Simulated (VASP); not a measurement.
# ThTe2 (Fm-3m) in VASP: further runs, part 2 of 2

VASP 6.6.1. Earlier steps stand in the parts before.

## 5. Single point, PBE

This run uses another cell than the first one, of 35.96 Å³/atom.

The input, INCAR:

```
PREC = Accurate
ENCUT = 500
EDIFF = 1E-6
ISMEAR = 0
SIGMA = 0.05
LREAL = False
LASPH = True
NELM = 200
ALGO = Normal
ISIF = 2
LWAVE = False
LCHARG = False
GGA = PE
NBANDS = 19
GGA_COMPAT = False
LMAXMIX = 6
```

The input, KPOINTS:

```
regular mesh
0
Gamma
  6 6 6
```

The input, POSCAR:

```
ThTe2
1.0
    0.0000000000      3.7783935742      3.7783935742
    3.7783935742      0.0000000000      3.7783935742
    3.7783935742      3.7783935742      0.0000000000
Th Te
1 2
Direct
    0.0000000000      0.0000000000      0.0000000000
    0.2500000000      0.2500000000      0.2500000000
    0.7500000000      0.7500000000      0.7500000000
```

Potentials or basis: VASP PAW PBE potentials, release 64 (Th, Te).

On the command line:

```sh
$ cat potpaw_PBE.64/Th/POTCAR potpaw_PBE.64/Te/POTCAR > POTCAR
$ mpirun -np 1 vasp_std > vasp.out
```

OUTCAR:

```text
PREC = Accurate
   ENCUT = 500
   EDIFF = 1E-6
   ISMEAR = 0
   LREAL = False
   LASPH = True
   NELM = 200
   ISIF = 2
   GGA = PE

 ion  position               nearest neighbor table
   1  0.000  0.000  0.000-   3 3.27   3 3.27   3 3.27   2 3.27   3 3.27   2 3.27   2 3.27   2 3.27

   2  0.250  0.250  0.250-   1 3.27   1 3.27   1 3.27   1 3.27
   3  0.750  0.750  0.750-   1 3.27   1 3.27   1 3.27   1 3.27

  LATTYP: Found a face centered cubic cell.
 ALAT       =     7.5567871484

  Lattice vectors:

 A1 = (   0.0000000000,   3.7783935742,   3.7783935742)
 A2 = (   3.7783935742,   0.0000000000,   3.7783935742)
 A3 = (   3.7783935742,   3.7783935742,   0.0000000000)

Analysis of symmetry for initial positions (statically):
=====================================================================
 Subroutine PRICEL returns:
 Original cell was already a primitive cell.

 Routine SETGRP: Setting up the symmetry group for a
 face centered cubic supercell.

 Subroutine GETGRP returns: Found 48 space group operations
 (whereof 48 operations were pure point group operations)
 out of a pool of 48 trial point group operations.

The static configuration has the point symmetry O_h .

Analysis of symmetry for dynamics (positions and initial velocities):
=====================================================================
 Subroutine PRICEL returns:
 Original cell was already a primitive cell.

 Routine SETGRP: Setting up the symmetry group for a
 face centered cubic supercell.

 Subroutine GETGRP returns: Found 48 space group operations
 (whereof 48 operations were pure point group operations)
 out of a pool of 48 trial point group operations.

The dynamic configuration has the point symmetry O_h .

 Subroutine INISYM returns: Found 48 space group operations
 (whereof 48 operations are pure point group operations),
 and found     1 'primitive' translations

[... 98 lines left out ...]
   NELECT =      24.0000    total number of electrons
   NUPDOWN=      -1.0000    fix difference up-down
   EMIN   =  10.00;   EMAX   =-10.00  energy-range for DOS
[... 5 lines left out ...]
     AMIX     =   0.40;   BMIX     =  1.00
     AMIX_MAG =   1.60;   BMIX_MAG =  1.00
  volume/ion in A,a.u.               =      35.96       242.68
  Fermi-wavevector in a.u.,A,eV,Ry     =   0.991961  1.874535 13.387958  0.983987
  Thomas-Fermi vector in A             =   2.123740
   LORBIT       =      0    0 simple, 1 ext, 2 COOP (PROOUT), +10 PAW based schemes
   GGA     = PE    functional components
   LHFCALC =     F    Hartree Fock is set to
   AEXX    =    0.0000 exact exchange contribution
   IVDW    =     0    specifies the selected vdW correction
   LEPSILON=     F    determine dielectric tensor
   LRPA    =     F    only Hartree local field effects (RPA)
 non-spin polarized calculation
 Gauss-broadening in eV      SIGMA  =   0.05
  energy-cutoff  :      500.00
  volume of cell :      107.88
 maximum number of plane-waves:      2764
   NGX = 19   NGY = 19   NGZ = 19

 number of electron      24.0000001 magnetization

 Free energy of the ion-electron system (eV)
  ---------------------------------------------------
  ext. energy  EPLUGINS =         0.00000000
  ---------------------------------------------------
  free energy    TOTEN  =       -17.15060748 eV

  energy without entropy =      -17.15060748  energy(sigma->0) =      -17.15060748

 E-fermi :   5.8346     XC(G=0):  -9.1414

 val. band max:        5.5503532860   @ k =   0.5000   0.5000   0.0000
 cond. band min:       6.3845561107   @ k =   0.5000   0.5000   0.0000
 fundamental gap:      0.8342028246
 Fermi energy:         5.8346428843

 k-point     1 :       0.0000    0.0000    0.0000
  band No.  band energies     occupation
      1     -34.3569      2.00000
      2     -12.2435      2.00000
      3     -12.2435      2.00000
      4     -12.2435      2.00000
      5      -5.9152      2.00000
      6      -3.8438      2.00000
[... 329 lines left out ...]
      6      -4.6528      2.00000
[... 11 lines left out ...]
     18       7.6763      0.00000
     19       7.7472      0.00000

------------------------ aborting loop because EDIFF is reached ----------------------------------------

  FORCE on cell =-STRESS in cart. coord.  units (eV):
  Direction    XX          YY          ZZ          XY          YZ          ZX
  --------------------------------------------------------------------------------------
  -------------------------------------------------------------------------------------
  Total       -0.1819588     -0.1819588     -0.1819588      0.0000000      0.0000000     -0.0000000
  in kB       -2.7022907     -2.7022907     -2.7022907      0.0000000      0.0000000     -0.0000000
  external PRESSURE =      -2.7022907 kB  Pullay stress =       0.0000000 kB

 VOLUME and BASIS-vectors are now :
 -----------------------------------------------------------------------------
  energy-cutoff  :      500.00
  volume of cell :      107.88
      direct lattice vectors                 reciprocal lattice vectors
     0.000000000  3.778393574  3.778393574    -0.132331371  0.132331371  0.132331371
     3.778393574  0.000000000  3.778393574     0.132331371 -0.132331371  0.132331371
     3.778393574  3.778393574  0.000000000     0.132331371  0.132331371 -0.132331371

 POSITION                                       TOTAL-FORCE (eV/Angst)
 -----------------------------------------------------------------------------------
      0.00000      0.00000      0.00000        -0.000000      0.000000      0.000000
      1.88920      1.88920      1.88920         0.000000      0.000000      0.000000
      5.66759      5.66759      5.66759        -0.000000     -0.000000     -0.000000
 -----------------------------------------------------------------------------------
    total drift:                               -0.000000      0.000000      0.000000

  FREE ENERGIE OF THE ION-ELECTRON SYSTEM (eV)
  ---------------------------------------------------
  free  energy   TOTEN  =       -17.1506074839 eV

  energy  without entropy=      -17.1506074839  energy(sigma->0) =      -17.15060748
```

OSZICAR:

```text
N       E                     dE             d eps       ncg     rms          rms(c)
DAV:   1     0.185807666603E+03    0.18581E+03   -0.93749E+03   608   0.107E+03
DAV:   2     0.583354778014E+01   -0.17997E+03   -0.17627E+03   780   0.213E+02
DAV:   3    -0.172939413786E+02   -0.23127E+02   -0.22956E+02   822   0.798E+01
DAV:   4    -0.184023602979E+02   -0.11084E+01   -0.11073E+01  1128   0.178E+01
DAV:   5    -0.184100290259E+02   -0.76687E-02   -0.76669E-02   933   0.145E+00    0.249E+01
DAV:   6    -0.171448256696E+02    0.12652E+01   -0.51618E+00   894   0.935E+00    0.193E+01
DAV:   7    -0.171674043991E+02   -0.22579E-01   -0.10414E+00  1037   0.518E+00    0.944E+00
DAV:   8    -0.171816096826E+02   -0.14205E-01   -0.73407E-01   914   0.363E+00    0.147E+00
DAV:   9    -0.171522768034E+02    0.29333E-01   -0.33889E-01   853   0.240E+00    0.337E-01
DAV:  10    -0.171501467284E+02    0.21301E-02   -0.16015E-02   858   0.666E-01    0.544E-01
DAV:  11    -0.171505321472E+02   -0.38542E-03   -0.28706E-03   948   0.261E-01    0.171E-01
DAV:  12    -0.171505952545E+02   -0.63107E-04   -0.36434E-04   909   0.988E-02    0.432E-02
DAV:  13    -0.171506041682E+02   -0.89137E-05   -0.28101E-05   954   0.329E-02    0.124E-02
DAV:  14    -0.171506073032E+02   -0.31350E-05   -0.11128E-05   800   0.155E-02    0.166E-02
DAV:  15    -0.171506074839E+02   -0.18074E-06   -0.22455E-06   802   0.658E-03
   1 F= -.17150607E+02 E0= -.17150607E+02  d E =-.357347E-17
```

stdout:

```text
POSCAR found type information on POSCAR ThTe
 POSCAR found :  2 types and       3 ions
 scaLAPACK will be used
 LDA part: xc-table for (Slater+PW92), standard interpolation
 POSCAR, INCAR and KPOINTS ok, starting setup
 FFT: planning ... GRIDC
 FFT: planning ... GRID_SOFT
 FFT: planning ... GRID
 WAVECAR not read
 entering main loop
```

Run time: 23 s. Hardware: 1 thread of Intel Xeon 6975P-C (Granite Rapids), shared host; peak memory 0.26 GiB.

Results:

| Item | Value |
| --- | --- |
| Free energy | -17.1506 eV |
| Pressure | -0.3 GPa |
| Band gap on the k mesh | 0.83 eV |

Caveat: spin-orbit coupling is left out, which moves the levels of the heavy elements. A k mesh can miss the band edges.

## 6. Single point, PBE (35.82 Å³/atom)

This run uses another cell than the first one, of 35.82 Å³/atom.

The input, INCAR:

```
PREC     = Accurate       # precision mode
ENCUT    = 500            # plane-wave cutoff, eV
EDIFF    = 1E-6           # SCF threshold, eV
ISMEAR   = 0              # smearing method
SIGMA    = 0.05           # smearing width, eV
LREAL    = F              # projectors in reciprocal space
LASPH    = T              # aspherical terms in the spheres
NELM     = 200            # most SCF steps
ALGO     = Normal         # electronic algorithm
ISIF     = 2              # what is computed and relaxed
LWAVE    = F              # write WAVECAR
LCHARG   = F              # write CHGCAR
GGA      = PE             # functional
NBANDS   = 19             # bands
GGA_COMPAT= F            
LMAXMIX  = 6              # l up to which the mixer works
```

The input, KPOINTS:

```
Automatic mesh
0
Gamma
  6 6 6
```

The input, POSCAR:

```
ThTe2
1.0
    0.0000000000      3.7733489840      3.7733489840
    3.7733489840      0.0000000000      3.7733489840
    3.7733489840      3.7733489840      0.0000000000
Th Te
1 2
Direct
    0.0000000000      0.0000000000      0.0000000000
    0.2500000000      0.2500000000      0.2500000000
    0.7500000000      0.7500000000      0.7500000000
```

Potentials or basis: VASP PAW PBE potentials, release 64 (Th, Te).

On the command line:

```sh
$ cat potpaw_PBE.64/Th/POTCAR potpaw_PBE.64/Te/POTCAR > POTCAR
$ mpirun -np 1 vasp_std > vasp.out
```

It took 22 s on 1 thread of Intel Xeon 6975P-C (Granite Rapids), shared host; peak memory 0.25 GiB.

It converged, with:

```yaml
Free_energy: -17.1510 eV
Pressure: 0.0 GPa
Band_gap_on_the_k_mesh: 0.83 eV
```

Levels at points of the mesh, in eV from the valence-band top:
```csv
k point,band 9,band 10,band 11,band 12,band 13,band 14,band 15,band 16
"(0.00, 0.00, 0.00)",-3.70,-0.43,-0.43,-0.43,1.09,1.09,2.13,2.13
"(0.50, 0.00, 0.00)",-2.44,-1.96,-1.58,-1.58,1.60,1.60,1.70,1.98
"(0.50, 0.50, 0.00)",-2.78,-0.94,-0.94,0.00,0.83,1.67,1.95,1.95
```

Caveat: spin-orbit coupling is left out, which moves the levels of the heavy elements.

## 7. Overview

```tsv
cell	gap on the mesh (eV)	pressure (GPa)
a = 5.264 Å, angles 60.0°, 3 atoms	0.79	2.5
a = 5.237 Å, angles 60.0°, 3 atoms	0.77	3.5
a = 5.301 Å, angles 60.0°, 3 atoms	0.81	1.1
a = 5.343 Å, angles 60.0°, 3 atoms	0.83	-0.3
a = 5.336 Å, angles 60.0°, 3 atoms	0.83	0.0
```

Alike in all rows: task single point; level PBE; potentials or basis VASP PAW PBE potentials, release 64 (Th, Te); no spin polarisation; k mesh 6 × 6 × 6; cutoff (eV) 500; smearing gaussian 0.05 eV.

Caveats: spin-orbit coupling is left out, which moves the levels of the heavy elements; the cell stands under pressure (at least some runs).

Absolute energies hang on the potentials; compare differences alone.
